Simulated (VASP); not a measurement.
# Ni (I4/mmm) in VASP: relaxation of cell and atoms with r2SCAN

Aim: the relaxation of cell and atoms of Ni with r2SCAN.

Everything below comes from runs of VASP 6.6.1. Logs are shortened: lines on timing, memory, paths and dates and some standing lists are left out, and cuts for length are marked.

## 1. The cell of the first run

It takes space group I4/mmm (No. 139, tetragonal). Conventional cell: a = 2.777 Å, b = 2.777 Å, c = 2.626 Å, α = 90.00°, β = 90.00°, γ = 90.00°. Ni (site symmetry 4/mmm) has 14 Ni at 2.36 to 2.78 Å within 3.1 Å.

## 2. Relaxation of cell and atoms, r2SCAN, collinear spin, ferromagnetic start

POSCAR reads:

```
Ni
1.0
   -1.3883699304      1.3883699304      1.3132044618
    1.3883699304     -1.3883699304      1.3132044618
    1.3883699304      1.3883699304     -1.3132044618
Ni
1
Direct
    0.0000000000      0.0000000000      0.0000000000
```

INCAR.step1 reads:

```
SYSTEM = Ni
PREC     = Accurate       ! precision mode
ENCUT    = 600            ! plane-wave cutoff, eV
ISMEAR   = 0              ! smearing method
SIGMA    = 0.1            ! smearing width, eV
LREAL    = .False.        ! projectors in reciprocal space
LASPH    = .True.         ! aspherical terms in the spheres
NELM     = 150            ! most SCF steps
ISPIN    = 2              ! spin polarisation
MAGMOM   = 0.78           ! initial moments
LMAXMIX  = 4              ! l up to which the mixer works
GGA      = PE             ! functional
ALGO     = Normal         ! electronic algorithm
EDIFF    = 1E-4           ! SCF threshold, eV
LWAVE    = .True.         ! write WAVECAR
LCHARG   = .False.        ! write CHGCAR
```

INCAR.step2 reads:

```
SYSTEM = Ni
PREC     = Accurate       ! precision mode
ENCUT    = 600            ! plane-wave cutoff, eV
EDIFF    = 1E-7           ! SCF threshold, eV
ISMEAR   = 0              ! smearing method
SIGMA    = 0.1            ! smearing width, eV
LREAL    = .False.        ! projectors in reciprocal space
LASPH    = .True.         ! aspherical terms in the spheres
NELM     = 150            ! most SCF steps
ALGO     = Normal         ! electronic algorithm
ISIF     = 3              ! what is computed and relaxed
LWAVE    = .False.        ! write WAVECAR
LCHARG   = .False.        ! write CHGCAR
ISPIN    = 2              ! spin polarisation
MAGMOM   = 0.78           ! initial moments
LORBIT   = 11             ! projections on sites
LMAXMIX  = 4              ! l up to which the mixer works
METAGGA  = R2SCAN         ! meta-GGA
LMIXTAU  = .True.       
IBRION   = 2              ! ionic algorithm
NSW      = 80             ! ionic steps
EDIFFG   = -0.05          ! ionic threshold
ISTART   = 1
```

KPOINTS reads:

```
regular mesh
0
Gamma
  10 10 10
  0 0 0
```

Potentials or basis: VASP PAW PBE potentials, release 64 (Ni).

Launch:

```bash
cat potpaw_PBE.64/Ni/POTCAR > POTCAR
cp INCAR.step1 INCAR
mpirun -np 1 vasp_std > vasp.out
cp INCAR.step2 INCAR
mpirun -np 1 vasp_std > vasp.out
```

OUTCAR:

```text
SYSTEM = Ni
   PREC = Accurate
   ENCUT = 600
   EDIFF = 1E-7
   ISMEAR = 0
   LREAL = .False.
   LASPH = .True.
   NELM = 150
   ISIF = 3
   ISPIN = 2
   LORBIT = 11
   METAGGA = R2SCAN
   IBRION = 2
   NSW = 80
   EDIFFG = -0.05
   ISTART = 1

 ion  position               nearest neighbor table
   1  0.000  0.000  0.000-

  LATTYP: Found a body centered tetragonal cell.
 ALAT       =     2.7767398608
 C/A-ratio  =     0.9458606334

  Lattice vectors:

 A1 = (  -1.3883699304,   1.3883699304,   1.3132044618)
 A2 = (   1.3883699304,  -1.3883699304,   1.3132044618)
 A3 = (   1.3883699304,   1.3883699304,  -1.3132044618)

Analysis of symmetry for initial positions (statically):
=====================================================================
 Subroutine PRICEL returns:
 Original cell was already a primitive cell.

 Routine SETGRP: Setting up the symmetry group for a
 body centered tetragonal supercell.

 Subroutine GETGRP returns: Found 16 space group operations
 (whereof 16 operations were pure point group operations)
 out of a pool of 16 trial point group operations.

The static configuration has the point symmetry D_4h.

Analysis of symmetry for dynamics (positions and initial velocities):
=====================================================================
 Subroutine PRICEL returns:
 Original cell was already a primitive cell.

 Routine SETGRP: Setting up the symmetry group for a
 body centered tetragonal supercell.

 Subroutine GETGRP returns: Found 16 space group operations
 (whereof 16 operations were pure point group operations)
 out of a pool of 16 trial point group operations.

The dynamic configuration has the point symmetry D_4h.

Analysis of structural, dynamic, and magnetic symmetry:
=====================================================================
 Subroutine PRICEL returns:
 Original cell was already a primitive cell.

 Routine SETGRP: Setting up the symmetry group for a
 body centered tetragonal supercell.

 Subroutine GETGRP returns: Found 16 space group operations
 (whereof 16 operations were pure point group operations)
 out of a pool of 16 trial point group operations.

The overall configuration has the point symmetry D_4h.

 Subroutine INISYM returns: Found 16 space group operations
 (whereof 16 operations are pure point group operations),
 and found     1 'primitive' translations

----------------------------------------------------------------------------------------

                                     Primitive cell

  volume of cell :      10.1252

  direct lattice vectors                    reciprocal lattice vectors
    -1.388369930  1.388369930  1.313204462     0.000000000  0.360134564  0.380748021
     1.388369930 -1.388369930  1.313204462     0.360134564  0.000000000  0.380748021
     1.388369930  1.388369930 -1.313204462     0.360134564  0.360134564  0.000000000

  length of vectors
     2.362127872  2.362127872  2.362127872     0.524085833  0.524085833  0.509307185

  position of ions in fractional coordinates (direct lattice)
     0.000000000  0.000000000  0.000000000

  ion indices of the primitive-cell ions
   primitive index   ion index
                 1           1

----------------------------------------------------------------------------------------

 KPOINTS: regular mesh

Automatic generation of k-mesh.
 Grid dimensions read from file:
 generate k-points for:   10   10   10

 Generating k-lattice:

  Cartesian coordinates                     Fractional coordinates (reciprocal lattice)
     0.000000000  0.036013456  0.038074802     0.100000000  0.000000000  0.000000000
     0.036013456  0.000000000  0.038074802     0.000000000  0.100000000  0.000000000
     0.036013456  0.036013456  0.000000000     0.000000000  0.000000000  0.100000000

  Length of vectors
     0.052408583  0.052408583  0.050930719

  Shift w.r.t. Gamma in fractional coordinates (k-lattice)
     0.000000000  0.000000000  0.000000000

 Subroutine IBZKPT returns following result:
 ===========================================

 Found    102 irreducible k-points:

 Following reciprocal coordinates:
            Coordinates               Weight
  0.000000  0.000000  0.000000      1.000000
  0.100000 -0.000000  0.000000      8.000000
  0.200000 -0.000000  0.000000      8.000000
  0.300000  0.000000  0.000000      8.000000
  0.400000  0.000000 -0.000000      8.000000
  0.500000  0.000000  0.000000      4.000000
[... 16 lines left out ...]
  0.300000  0.300000  0.000000      8.000000
  0.400000  0.300000 -0.000000     16.000000
 [... further k-points ...]
   k-points           NKPTS =    102   k-points in BZ     NKDIM =    102   number of bands    NBANDS=      9
   number of dos      NEDOS =    301   number of ions     NIONS =      1
   total plane-waves  NPLWV =   8000
   dimension x,y,z NGX =    20 NGY =   20 NGZ =   20
   dimension x,y,z NGXF=    40 NGYF=   40 NGZF=   40
   ions per type =               1
   NGX,Y,Z   is equivalent  to a cutoff of  14.08, 14.08, 14.08 a.u.
   NGXF,Y,Z  is equivalent  to a cutoff of  28.15, 28.15, 28.15 a.u.
 SYSTEM =  Ni
   PREC   = accura    normal or accurate (medium, high low for compatibility)
   ISTART =      1    job   : 0-new  1-cont  2-samecut
   ICHARG =      0    charge: 1-file 2-atom 10-const
   ISPIN  =      2    spin polarized calculation?
   LNONCOLLINEAR =      F non collinear calculations
   LSORBIT =      F    spin-orbit coupling
   LASPH  =      T    aspherical Exc in radial PAW
   ENCUT  =  600.0 eV  44.10 Ry    6.64 a.u.   4.72  4.72  4.72*2*pi/ulx,y,z
   NELM   =    150;   NELMIN=  2; NELMDL=  0     # of ELM steps
   EDIFF  = 0.1E-06   stopping-criterion for ELM
   LREAL  =      F    real-space projection
   EDIFFG = -.5E-01   stopping-criterion for IOM
   NSW    =     80    number of steps for IOM
   IBRION =      2    ionic relax: 0-MD 1-quasi-New 2-CG
   NFREE  =      1    steps in history (QN), initial steepest desc. (CG)
   ISIF   =      3    stress and relaxation
   ISYM   =      2    0-nonsym 1-usesym 2-fastsym
   POTIM  = 0.5000    time-step for ionic-motion
   TEBEG  =    0.0;   TEEND  =   0.0 temperature during run
   PSTRESS=    0.0 pullay stress
   NELECT =      10.0000    total number of electrons
   NUPDOWN=      -1.0000    fix difference up-down
   EMIN   =  10.00;   EMAX   =-10.00  energy-range for DOS
   EFERMI =   0.00;   METHOD = LEGACY
   ISMEAR =     0;   SIGMA  =   0.10  broadening in eV -4-tet -1-fermi 0-gaus
   EFERMI_NEDOS =   21; number of points for ismear=-14 and -15
   IALGO  =     38    algorithm
   IMIX   =      4    mixing-type and parameters
     AMIX     =   0.40;   BMIX     =  1.00
     AMIX_MAG =   1.60;   BMIX_MAG =  1.00
  volume/ion in A,a.u.               =      10.13        68.33
  Fermi-wavevector in a.u.,A,eV,Ry     =   1.630324  3.080866 36.163691  2.657956
  Thomas-Fermi vector in A             =   2.722644
   LORBIT       =     11    0 simple, 1 ext, 2 COOP (PROOUT), +10 PAW based schemes
   METAGGA = R2SCAN    functional components
   LHFCALC =     F    Hartree Fock is set to
   AEXX    =    0.0000 exact exchange contribution
   IVDW    =     0    specifies the selected vdW correction
   LEPSILON=     F    determine dielectric tensor
   LRPA    =     F    only Hartree local field effects (RPA)
 conjugate gradient relaxation of ions
 spin polarized calculation
 Gauss-broadening in eV      SIGMA  =   0.10
  energy-cutoff  :      600.00
  volume of cell :       10.13
 maximum number of plane-waves:       353
   NGX =  9   NGY =  9   NGZ =  9

--------------------------------------- Ionic step        1  -------------------------------------------

 number of electron       9.9999998 magnetization       0.6541933

 Free energy of the ion-electron system (eV)
  ---------------------------------------------------
  ext. energy  EPLUGINS =         0.00000000
  ---------------------------------------------------
  free energy    TOTEN  =       -11.82682738 eV

  energy without entropy =      -11.82171463  energy(sigma->0) =      -11.82427101

 E-fermi :  10.1497     XC(G=0): -14.8620

 val. band max:       10.1226160621   @ k =  -0.3000  -0.3000   0.3000
 cond. band min:      10.1608977765   @ k =  -0.2000   0.4000   0.1000
 fundamental gap:      0.0382817145
 Fermi energy:        10.1496800705

 spin component 1

 k-point     1 :       0.0000    0.0000    0.0000
  band No.  band energies     occupation
      1       0.4237      1.00000
      2       7.0864      1.00000
      3       7.4381      1.00000
      4       7.4381      1.00000
      5       8.6531      1.00000
      6       9.1662      1.00000
      7      37.8511      0.00000
      8      37.8511      0.00000
      9      39.4640      0.00000
[... 666 lines left out ...]
  FREE ENERGIE OF THE ION-ELECTRON SYSTEM (eV)
  ---------------------------------------------------
  free  energy   TOTEN  =       -11.8459077599 eV

  energy  without entropy=      -11.8402998603  energy(sigma->0) =      -11.84310381

[... ionic steps 4 to 7 ...]

--------------------------------------- Ionic step        8  -------------------------------------------

 number of electron       9.9999993 magnetization       0.7110667

------------------------ aborting loop because EDIFF is reached ----------------------------------------

  FORCE on cell =-STRESS in cart. coord.  units (eV):
  Direction    XX          YY          ZZ          XY          YZ          ZX
  --------------------------------------------------------------------------------------
  -------------------------------------------------------------------------------------
  Total       -0.0587284     -0.0587284     -0.0594547      0.0000000      0.0000000     -0.0000000
  in kB       -8.8100780     -8.8100780     -8.9190397      0.0000000      0.0000000     -0.0000000
  external PRESSURE =      -8.8463986 kB  Pullay stress =       0.0000000 kB
[... 55 lines left out ...]
  energy  without entropy=      -11.8640348348  energy(sigma->0) =      -11.86648151

--------------------------------------- Ionic step       10  -------------------------------------------

 number of electron       9.9999994 magnetization       0.7096246

 Free energy of the ion-electron system (eV)
  ---------------------------------------------------
  ext. energy  EPLUGINS =         0.00000000
  ---------------------------------------------------
  free energy    TOTEN  =       -11.86932965 eV

  energy without entropy =      -11.86433727  energy(sigma->0) =      -11.86683346

 E-fermi :   9.4870     XC(G=0): -14.5229

 val. band max:        9.4863309058   @ k =  -0.3000   0.3000   0.2000
 cond. band min:       9.4908829421   @ k =  -0.4000   0.5000   0.3000
 fundamental gap:      0.0045520363
 Fermi energy:         9.4870411856

 spin component 1

 k-point     1 :       0.0000    0.0000    0.0000
  band No.  band energies     occupation
      1       0.0750      1.00000
      2       6.1349      1.00000
      3       7.0678      1.00000
      4       7.0678      1.00000
      5       7.2604      1.00000
      6       8.6151      1.00000
      7      35.1436      0.00000
      8      35.1436      0.00000
      9      40.4839      0.00000
[... 596 lines left out ...]
  FREE ENERGIE OF THE ION-ELECTRON SYSTEM (eV)
  ---------------------------------------------------
  free  energy   TOTEN  =       -11.8693296549 eV

  energy  without entropy=      -11.8643372684  energy(sigma->0) =      -11.86683346

 reached required accuracy - stopping structural energy minimisation

 total charge

# of ion       s       p       d       tot
------------------------------------------
    1        0.525   0.533   8.341   9.398

 magnetization (x)

# of ion       s       p       d       tot
------------------------------------------
    1       -0.009  -0.037   0.774   0.727
```

Wall time 6.5 min (1 thread of Intel Xeon 6975P-C (Granite Rapids), shared host); peak memory 0.16 GiB.

What came out:

```
Free energy                                           : -11.8693 eV
Relaxed volume                                        : 10.64 Å³/atom
Relaxed cell                                          : a = 2.413 Å, b = 2.413 Å, c = 2.413 Å, α = 105.50°, β = 105.50°, γ = 117.75°
Space group after relaxing (to 0.1 Å)                 : I4/mmm (No. 139)
Energy gained by relaxing                             : 42.5 meV/atom
Ionic steps                                           : 10
Pressure after relaxing                               : 0.0 GPa
Net moment                                            : 0.71 μB per cell
Site moments                                          : Ni +0.73 μB
Valence electrons inside the program's atomic spheres : Ni 9.40
```

The path:
```
step  energy change (eV)  largest force (eV/Å)  pressure (GPa)  volume (Å³)
   1              0.0000                0.0000           10.99        10.13
   2             -0.0039                0.0000          -10.07        11.18
   3             -0.0191                0.0000           -1.28        10.66
   4             -0.0283                0.0000           -1.50        10.67
   5             -0.0399                0.0000           -1.25        10.68
   6             -0.0256                0.0000            1.02        10.66
   7             -0.0422                0.0000           -0.95        10.68
   8             -0.0424                0.0000           -0.88        10.68
   9             -0.0421                0.0000            1.57        10.56
  10             -0.0425                0.0000           -0.04        10.64
```

Final structure:
```
Ni
1.0
    -1.46030    1.46030    1.24711
     1.46030   -1.46030    1.24711
     1.46030    1.46030   -1.24711
Ni
1
Direct
  0.00000 0.00000 0.00000
```

Levels at points of the mesh, in eV from the Fermi level:
Spin up:
```
           k point  band 2  band 3  band 4  band 5  band 6  band 7  band 8  band 9
(0.00, 0.00, 0.00)   -3.35   -2.42   -2.42   -2.23   -0.87   25.66   25.66   31.00
(0.50, 0.00, 0.00)   -4.05   -1.37   -0.97   -0.58    0.79    7.50   18.91   19.73
(0.50, 0.50, 0.00)   -3.00   -2.28   -1.27   -0.66   -0.59    5.46   23.13   25.22
(0.50, 0.50, 0.50)   -4.76   -0.77   -0.77   -0.64    8.23    8.23   14.49   15.26
```
Spin down:
| k point | band 2 | band 3 | band 4 | band 5 | band 6 | band 7 |
| --- | --- | --- | --- | --- | --- | --- |
| (0.00, 0.00, 0.00) | -1.96 | -1.40 | -1.40 | -0.95 | -0.26 | 25.58 |
| (0.50, 0.00, 0.00) | -3.03 | -0.68 | 0.39 | 0.56 | 0.87 | 8.00 |
| (0.50, 0.50, 0.00) | -2.04 | -0.94 | -0.84 | -0.67 | 0.56 | 6.24 |
| (0.50, 0.50, 0.50) | -4.03 | 0.36 | 0.36 | 1.02 | 8.16 | 8.16 |

Caveat: the PAW data sets were made with another functional, which shifts forces and pressure a little.
